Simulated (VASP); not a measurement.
Wanted: the native input for a VASP 6.6.1 run.

```yaml
Task: single point
Functional: PBE
Potentials_or_basis: VASP PAW PBE potentials, release 64 (Pd, S)
Cutoff: 400 eV
k_mesh: 6 × 6 × 1
Occupations: gaussian, width 0.01 eV
Spin: non-collinear spin, zero start, spin-orbit coupling
Starting_moments: "[[0.0, 0.0, 0.0], [0.0, 0.0, 0.0], [0.0, 0.0, 0.0]] μB"
Dipole_correction: yes
Further_INCAR_settings: ALGO = Normal; EDIFF = 1e-06; NBANDS = 35; NELMDL = -8
```

The structure of PdS2 lies in POSCAR:

```
PdS2
1.0
    3.5132946947      0.0000000000      0.0000000000
   -1.7566473474      3.0426024566      0.0000000000
    0.0000000000      0.0000000000     29.7412674448
Pd S
1 2
Direct
    0.0000000000      0.0000000000      0.3026098339
    0.3333333333      0.6666666667      0.3448169136
    0.6666666667      0.3333333333      0.2604027541
```

The input as run:

INCAR

```
PREC = Accurate
ENCUT = 400
EDIFF = 1E-6
ISMEAR = 0
SIGMA = 0.01
LREAL = F
LASPH = T
NELM = 200
ALGO = Normal
ISIF = 2
LWAVE = F
LCHARG = F
MAGMOM = 0 0 0 0 0 0 0 0 0
LORBIT = 11
LSORBIT = T
GGA_COMPAT = F
LORBMOM = T
LMAXMIX = 4
LDIPOL = T
IDIPOL = 3
DIPOL = 0.5 0.5 0.303
GGA = PE
NBANDS = 35
NELMDL = -8
```

KPOINTS

```
Automatic mesh
0
Gamma
  6 6 1
```

Potentials or basis: VASP PAW PBE potentials, release 64 (Pd, S).

The run is started by

```sh
$ cat potpaw_PBE.64/Pd/POTCAR potpaw_PBE.64/S/POTCAR > POTCAR
$ mpirun -np 1 vasp_ncl > vasp.out
```

It gave:

```json
{
  "Largest force": "0.056 eV/Å",
  "Net moment": "0.00 μB per cell",
  "Valence electrons inside the program's atomic spheres": "Pd 9.62; S 3.63"
}
```

Run time: 5.3 min on 1 thread of Intel Xeon 6975P-C, with other jobs on the host, peak memory 0.81 GiB.
